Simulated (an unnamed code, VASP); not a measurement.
# ZnGeO2 in VASP and in the unnamed code

```
Zn Ge O
1.0
     2.76201    1.59464    2.11782
    -2.76201    1.59464    2.11782
     0.00000   -3.18929    2.11782
Zn Ge O
1 1 2
Direct
  0.00000 0.00000 0.00000
  0.50000 0.50000 0.50000
  0.74825 0.74825 0.74825
  0.25175 0.25175 0.25175
```

Alike in both runs: task relaxation of cell and atoms; functional PBE; k mesh 6 × 6 × 6; occupations gaussian, width 0.1 eV; no spin polarisation.

```csv
,VASP,unnamed code
version,VASP 6.6.1,unnamed code
potentials or method,"VASP PAW PBE potentials, release 64 (Zn, Ge_d, O)","scalar-relativistic, plane waves, PAW"
plane-wave cutoff (eV),600,420
valence electrons in the cell,38,38
```

```csv
,VASP,unnamed code,unnamed code less VASP
"gap on the k mesh at the Fermi level, each at its own relaxed structure (eV)",1.53,1.56,+0.029
relaxed volume (Å³/atom),13.31,13.32,+0.010
relaxed length of the cell vector where the two differ most in proportion (Å),3.833,3.832,-0.0002
```

Time and hardware:

|  | VASP | unnamed code |
| --- | --- | --- |
| wall time | not given | 79 s |
| run on | 1 core | 1 thread |
| processor | Intel Xeon 6975P-C (Granite Rapids) | AMD EPYC (Zen 3) |
| launch command | `mpirun -np 1 vasp_std > vasp.out` | `dft run input.yaml --threads 1 --pin off --max-ram 2560MiB --backend cpu --events-out ev --progress --plain --runs-dir out` |

Each run was timed once on a host shared with other jobs, which can slow it. The unnamed code's time covers its whole relaxation, of 18 steps. The unnamed code was a development build.
